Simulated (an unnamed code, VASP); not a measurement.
# Cu16HO: VASP beside the unnamed code

```xyz
18
Lattice="5.1053 0.0000 0.0000 2.5527 4.4213 0.0000 0.0000 0.0000 22.7527" Properties=species:S:1:pos:R:3 pbc="T T T"
Cu    0.0000    0.0000    2.5000
Cu    2.5527    0.0000    2.5000
Cu    1.2763    2.2107    2.5000
Cu    3.8290    2.2107    2.5000
Cu    1.2763    0.7369    4.5842
Cu    3.8290    0.7369    4.5842
Cu    2.5527    2.9476    4.5842
Cu    5.1053    2.9476    4.5842
Cu    5.1156    1.4662    6.6005
Cu    2.5424    1.4662    6.6005
Cu    6.3816    3.6826    6.6706
Cu    3.8290    3.6945    6.6003
Cu   -0.0365   -0.0241    8.6861
Cu    2.5891   -0.0240    8.6861
Cu    1.2763    2.2496    8.6869
Cu    3.8290    2.2078    8.5518
O     1.2763    0.7312   10.0522
H     3.8290    5.1446   11.0221
```

Alike in both runs: task single point; functional PBE; dispersion D3(BJ); k mesh 2 × 2 × 1; occupations methfessel-paxton of order 1, width 0.1 eV; no spin polarisation.

|  | VASP | unnamed code |
| --- | --- | --- |
| version | VASP 6.6.1 | unnamed code |
| potentials or method | VASP PAW PBE potentials, release 64 (Cu, O, H) | scalar-relativistic, plane waves, PAW |
| plane-wave cutoff (eV) | 520 | 420 |
| valence electrons in the cell | 183 | 311 |

|  | VASP | unnamed code | unnamed code less VASP |
| --- | --- | --- | --- |
| rms of the force components (eV/Å) | 0.075 | 0.072 | -0.0024 |

Atom by atom the forces differ by 0.018 eV/Å (rms over components). VASP's potentials hold 183 valence electrons a cell and the unnamed code's 311, so a difference there can come from the potentials and not from the codes. The unnamed code's warnings: structure snapped to symmetry.

The k mesh is coarse, so the values compare programs but aren't converged.

Run times:

- unnamed code: 5.9 s of wall time on 1 NVIDIA H100 GPU, with 2 threads of an AMD EPYC 7R13 (Zen 3).

Each time is that of a single run on a host shared with other jobs, which can slow it. A run may also have computed things that aren't shown. The unnamed code was a development build.
